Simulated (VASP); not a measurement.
Runs of VASP 6.6.1 on Y. The structure is that of space group Fd-3m (No. 227), or close to it. The cells are those of the table. This isn't the form of Y at room conditions, which is hcp.

```tsv
task	spin	cell	k mesh	cutoff (eV)	gap on the mesh (eV)	pressure (GPa)
single point	off	a = 4.709 Å, angles 60.0°, 2 atoms	8 × 8 × 8	520	none	0.0
relaxation of cell and atoms	off	relaxed from a = 5.014 Å, angles 60.0°, 2 atoms	8 × 8 × 8	600	none	0.0
single point	off	a = 4.580 Å, angles 60.0°, 2 atoms	9 × 9 × 9	520	none	(c)
single point	off	a = 4.512 Å, angles 60.0°, 2 atoms	9 × 9 × 9	520	none	1.1
single point	off	a = 4.890 Å, angles 60.0°, 2 atoms	9 × 9 × 9	520	none	-1.5
single point	non-collinear, zero start, SOC	a = 4.709 Å, angles 60.0°, 2 atoms	8 × 8 × 8	520	-	0.0
single point	off	a = 4.709 Å, angles 60.0°, 2 atoms	14 × 14 × 14	520	none	(b)
single point	off	a = 4.645 Å, angles 60.0°, 2 atoms	9 × 9 × 9	520	none	0.3
single point	off	a = 4.771 Å, angles 60.0°, 2 atoms	9 × 9 × 9	520	none	-0.6
single point	off	a = 4.831 Å, angles 60.0°, 2 atoms	9 × 9 × 9	520	none	(a)
single point	off	a = 4.709 Å, angles 60.0°, 2 atoms	9 × 9 × 9	520	none	-0.1
```

Alike in all rows: level LDA; potentials or basis VASP PAW LDA potentials, release 64 (Y_sv); smearing fermi-dirac 0.1 eV.

**Question.** Fill in the values left out.

**Answer.** (a) -1.1; (b) -0.2; (c) 0.7.

A k mesh can miss the band edges, and rows without SOC leave out spin-orbit coupling on Y.

A gap of «none» marks levels without a gap at the run's occupations.

Wall times with 2 atoms in the input: LDA single point (9 runs), 58 s to 3.4 min each; LDA single point with spin-orbit coupling, 4.1 min; LDA cell relaxation, 4.9 min. They ran on one MPI rank of virtual AMD Turin. Launch command of the longest: `mpirun -np 1 vasp_std > vasp.out`. The times give a sense of scale, and aren't a controlled comparison. The hosts were shared with other jobs, which can slow a run.
